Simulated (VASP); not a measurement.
# PtSO in VASP: single point with PBE

Aim: the single point of PtSO with PBE.

All numbers are computed with VASP 6.6.1; they aren't measurements. Logs are shortened: lines on timing, memory, paths and dates and some standing lists are left out, and cuts for length are marked.

## (1) The cell of the first run

The cell holds a slab with vacuum, 3 atoms: a = 3.342 Å, b = 3.367 Å, c = 29.503 Å, α = 90.00°, β = 90.00°, γ = 119.75°.

## (2) Single point, PBE (uniaxial y strain +1.0%)

INCAR

```
PREC = Accurate
ENCUT = 520
EDIFF = 1E-6
ISMEAR = -1
SIGMA = 0.02
LREAL = False
LASPH = True
NELM = 120
ALGO = Normal
ISIF = 2
LWAVE = False
LCHARG = True
LDIPOL = True
IDIPOL = 3
DIPOL = 0.5 0.5 0.305
GGA = PE
LELF = True
LVHAR = True
LVACPOTAV = True
NBANDS = 22
GGA_COMPAT = False
NELMDL = -8
```

KPOINTS

```
regular mesh
0
Gamma
  12 12 1
```

POSCAR

```
PtSO
1.0
    3.3419085959      0.0000000000      0.0000000000
   -1.6709542979      2.9231195186      0.0000000000
    0.0000000000      0.0000000000     29.5033824832
Pt O S
1 1 1
Direct
    0.3831051149      0.7662102299      0.3039261605
    0.5883674049      0.1767348098      0.3508237198
    0.6951941468      0.3903882937      0.2603994256
```

Potentials or basis: VASP PAW PBE potentials, release 64 (Pt_sv_GW, O, S).

Command:

```sh
$ cat potpaw_PBE.64/Pt_sv_GW/POTCAR potpaw_PBE.64/O/POTCAR potpaw_PBE.64/S/POTCAR > POTCAR
$ mpirun -np 1 vasp_std > vasp.out
```

OUTCAR:

```text
PREC = Accurate
   ENCUT = 520
   EDIFF = 1E-6
   ISMEAR = -1
   LREAL = False
   LASPH = True
   NELM = 120
   ISIF = 2
   GGA = PE
   NELMDL = -8

 ion  position               nearest neighbor table
   1  0.383  0.766  0.304-   2 1.83   3 2.23   3 2.38   3 2.38
   2  0.588  0.177  0.351-   1 1.83
   3  0.695  0.390  0.260-   1 2.23   1 2.38   1 2.38

  LATTYP: Found a base centered orthorhombic cell.
 ALAT       =     3.3419085959
 B/A-ratio  =     1.7493713157
 C/A-ratio  =     8.8283032395

  Lattice vectors:

 A1 = (   1.6709542979,  -2.9231195186,   0.0000000000)
 A2 = (   1.6709542980,   2.9231195186,   0.0000000000)
 A3 = (   0.0000000000,   0.0000000000,  29.5033824832)

Analysis of symmetry for initial positions (statically):
=====================================================================
 Subroutine PRICEL returns:
 Original cell was already a primitive cell.

 Routine SETGRP: Setting up the symmetry group for a
 base centered orthorhombic supercell.

 Subroutine GETGRP returns: Found  2 space group operations
 (whereof  2 operations were pure point group operations)
 out of a pool of  8 trial point group operations.

The static configuration has the point symmetry C_1h.

Analysis of symmetry for dynamics (positions and initial velocities):
=====================================================================
 Subroutine PRICEL returns:
 Original cell was already a primitive cell.

 Routine SETGRP: Setting up the symmetry group for a
 base centered orthorhombic supercell.

 Subroutine GETGRP returns: Found  2 space group operations
 (whereof  2 operations were pure point group operations)
 out of a pool of  8 trial point group operations.

The dynamic configuration has the point symmetry C_1h.

 Subroutine INISYM returns: Found  2 space group operations
 (whereof  2 operations are pure point group operations),
 and found     1 'primitive' translations

----------------------------------------------------------------------------------------

                                     Primitive cell

  volume of cell :     288.2126

  direct lattice vectors                    reciprocal lattice vectors
     3.341908596  0.000000000  0.000000000     0.299230207  0.171050139  0.000000000
    -1.670954298  2.923119519  0.000000000     0.000000000  0.342100278  0.000000000
     0.000000000  0.000000000 29.503382483     0.000000000  0.000000000  0.033894419

  length of vectors
     3.341908596  3.367004007 29.503382483     0.344669213  0.342100278  0.033894419

  position of ions in fractional coordinates (direct lattice)
     0.383105115  0.766210230  0.303926160
     0.588367405  0.176734810  0.350823720
[... 85 lines left out ...]
   ISIF   =      2    stress and relaxation
   ISYM   =      2    0-nonsym 1-usesym 2-fastsym
   POTIM  = 0.5000    time-step for ionic-motion
   TEBEG  =    0.0;   TEEND  =   0.0 temperature during run
   PSTRESS=    0.0 pullay stress
   NELECT =      30.0000    total number of electrons
   NUPDOWN=      -1.0000    fix difference up-down
   EMIN   =  10.00;   EMAX   =-10.00  energy-range for DOS
   EFERMI =   0.00;   METHOD = LEGACY
   ISMEAR =    -1;   SIGMA  =   0.02  broadening in eV -4-tet -1-fermi 0-gaus
   EFERMI_NEDOS =   21; number of points for ismear=-14 and -15
   IALGO  =     38    algorithm
   IMIX   =      4    mixing-type and parameters
     AMIX     =   0.40;   BMIX     =  1.00
     AMIX_MAG =   1.60;   BMIX_MAG =  1.00
  volume/ion in A,a.u.               =      96.07       648.32
  Fermi-wavevector in a.u.,A,eV,Ry     =   0.770095  1.455268  8.068883  0.593046
  Thomas-Fermi vector in A             =   1.871225
   LORBIT       =      0    0 simple, 1 ext, 2 COOP (PROOUT), +10 PAW based schemes
   GGA     = PE    functional components
   LHFCALC =     F    Hartree Fock is set to
   AEXX    =    0.0000 exact exchange contribution
   IVDW    =     0    specifies the selected vdW correction
   LEPSILON=     F    determine dielectric tensor
   LRPA    =     F    only Hartree local field effects (RPA)
 non-spin polarized calculation
  energy-cutoff  :      520.00
  volume of cell :      288.21
 maximum number of plane-waves:      7784
 NGX is ok and might be reduce to    28
   NGX = 13   NGY = 13   NGZ =109

 dipolmoment           0.000000      0.000000     -0.020225 electrons x Angstroem

 number of electron      29.9999998 magnetization

 dipolmoment           0.000000      0.000000      0.157880 electrons x Angstroem

 Free energy of the ion-electron system (eV)
  ---------------------------------------------------
  ext. energy  EPLUGINS =         0.00000000
  ---------------------------------------------------
  free energy    TOTEN  =       -14.37152900 eV

  energy without entropy =      -14.37148278  energy(sigma->0) =      -14.37150589

 E-fermi :  -4.2611     XC(G=0):  -2.2193

 val. band max:       -4.3765640231   @ k =   0.0000   0.1667   0.0000
 cond. band min:      -4.1413020785   @ k =   0.5000  -0.0000   0.0000
 fundamental gap:      0.2352619446
 Fermi energy:        -4.2610751143

 k-point     1 :       0.0000    0.0000    0.0000
  band No.  band energies     occupation
      1    -104.1845      2.00000
      2     -58.6978      2.00000
      3     -58.1921      2.00000
      4     -58.1006      2.00000
      5     -22.2476      2.00000
      6     -19.1409      2.00000
[... 589 lines left out ...]
     21       4.4695      0.00000
     22       4.8443      0.00000

 [... further k-points ...]

------------------------ aborting loop because EDIFF is reached ----------------------------------------

  FORCE on cell =-STRESS in cart. coord.  units (eV):
  Direction    XX          YY          ZZ          XY          YZ          ZX
  --------------------------------------------------------------------------------------
  -------------------------------------------------------------------------------------
  Total       -1.9906126      3.5394736      0.7045677      0.0000000      0.3378562      0.0000000
  in kB      -11.0658397     19.6759770      3.9167006      0.0000000      1.8781470      0.0000000
  external PRESSURE =       4.1756126 kB  Pullay stress =       0.0000000 kB

 VOLUME and BASIS-vectors are now :
 -----------------------------------------------------------------------------
  energy-cutoff  :      520.00
  volume of cell :      288.21
      direct lattice vectors                 reciprocal lattice vectors
     3.341908596  0.000000000  0.000000000     0.299230207  0.171050139  0.000000000
    -1.670954298  2.923119519  0.000000000     0.000000000  0.342100278  0.000000000
     0.000000000  0.000000000 29.503382483     0.000000000  0.000000000  0.033894419

 POSITION                                       TOTAL-FORCE (eV/Angst)
 -----------------------------------------------------------------------------------
     -0.00000      2.23972      8.96685        -0.000000     -0.458056     -0.313493
      1.67095      0.51662     10.35049         0.000000      0.349463      0.535744
      1.67095      1.14115      7.68266         0.000000      0.108593     -0.222251
 -----------------------------------------------------------------------------------
    total drift:                                0.000001     -0.000218      0.000200

  FREE ENERGIE OF THE ION-ELECTRON SYSTEM (eV)
  ---------------------------------------------------
  free  energy   TOTEN  =       -14.3715289952 eV

  energy  without entropy=      -14.3714827779  energy(sigma->0) =      -14.37150589

 vacuum level on the upper side and lower side of the slab         3.397         0.472
```

OSZICAR:

```text
N       E                     dE             d eps       ncg     rms          rms(c)
DAV:   1     0.252824870029E+03    0.25282E+03   -0.15173E+04  2580   0.104E+03
DAV:   2     0.898764986194E+01   -0.24384E+03   -0.23268E+03  3030   0.259E+02
DAV:   3    -0.208777413420E+02   -0.29865E+02   -0.28648E+02  2666   0.838E+01
[... 25 lines left out ...]
DAV:  29    -0.143715143501E+02   -0.16757E-04   -0.91774E-07  1860   0.578E-03    0.432E-03
DAV:  30    -0.143715162804E+02   -0.19303E-05   -0.19269E-07  1396   0.305E-03    0.363E-03
DAV:  31    -0.143715243878E+02   -0.81074E-05   -0.40327E-07  1612   0.298E-03    0.295E-03
DAV:  32    -0.143715281293E+02   -0.37415E-05   -0.17598E-07  1494   0.146E-03    0.235E-03
DAV:  33    -0.143715289952E+02   -0.86597E-06   -0.40583E-08  1552   0.114E-03
   1 F= -.14371529E+02 E0= -.14371506E+02  d E =-.462173E-04
```

It took 6.1 min on 1 thread of AMD EPYC 9R45 (Zen 5), shared host; peak memory 0.61 GiB.

Results:

```
Free energy            : -14.3715 eV
Largest force          : 0.640 eV/Å
Band gap on the k mesh : 0.24 eV (least direct gap 0.71 eV)
```

Forces in eV/Å, atoms in the order of the input:
```
Pt   0.000 -0.458 -0.313
O    0.000  0.349  0.536
S    0.000  0.109 -0.222
```

Caveat: the cell differs from its parent crystal (uniaxial y strain +1.0%); spin-orbit coupling is left out, which moves the levels of the heavy elements.
